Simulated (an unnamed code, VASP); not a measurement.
**One calculation of HfMg3, two programs**

```
Hf Mg
1.0
     6.30997    0.00000    0.00000
    -3.15499    5.46460    0.00000
     0.00000    0.00000    5.03102
Hf Mg
2 6
Direct
  0.66438 0.34282 0.24160
  0.33552 0.66713 0.74799
  0.66442 0.82970 0.25117
  0.17731 0.82763 0.25889
  0.17263 0.34231 0.26272
  0.84078 0.67274 0.74897
  0.83717 0.16944 0.75631
  0.33981 0.17541 0.76416
```

Change from the starting cell: atoms moved at random, drawn with an rms of 0.05 Å.

Alike in both runs: task single point; functional PBE; k mesh 5 × 5 × 5; occupations fermi-dirac, width 0.05 eV; no spin polarisation.

```csv
,VASP,unnamed code
version,VASP 6.6.1,unnamed code
potentials or method,"VASP PAW PBE potentials, release 64 (Hf_pv, Mg)",unnamed-code PAW
plane-wave cutoff (eV),520,420
valence electrons in the cell,32,112
```

The unnamed code gave:

- gap on the k mesh at the Fermi level (eV): none
- pressure (GPa): 0.4
- traceless stress, the component that is largest in VASP (GPa): 0.23
- rms of the force components (eV/Å): 0.215

Estimate VASP's values.

gap on the k mesh at the Fermi level (eV): none; pressure (GPa): 0.2; traceless stress, the component that is largest in VASP (GPa): 0.23; rms of the force components (eV/Å): 0.215.

Atom by atom the forces differ by 0.001 eV/Å (rms over components). A gap of «none» marks a metal or a gap that the smearing closes. VASP's potentials hold 32 valence electrons a cell and the unnamed code's 112, so a difference there can come from the potentials and not from the codes.

Neither program's run includes spin-orbit coupling.

How long it took:

- unnamed code: 9.9 s of wall time on 4 threads of an Intel Xeon Platinum 8488C (Sapphire Rapids), started by `dft run input.yaml --threads 4 --pin off --max-ram 10240MiB --backend cpu --events-out ev --progress --plain --runs-dir out`.

Each time is that of a single run on a shared host, so it is rough. A time includes anything else that the run computed. The unnamed code was a development build. These times show the scale of the cost.
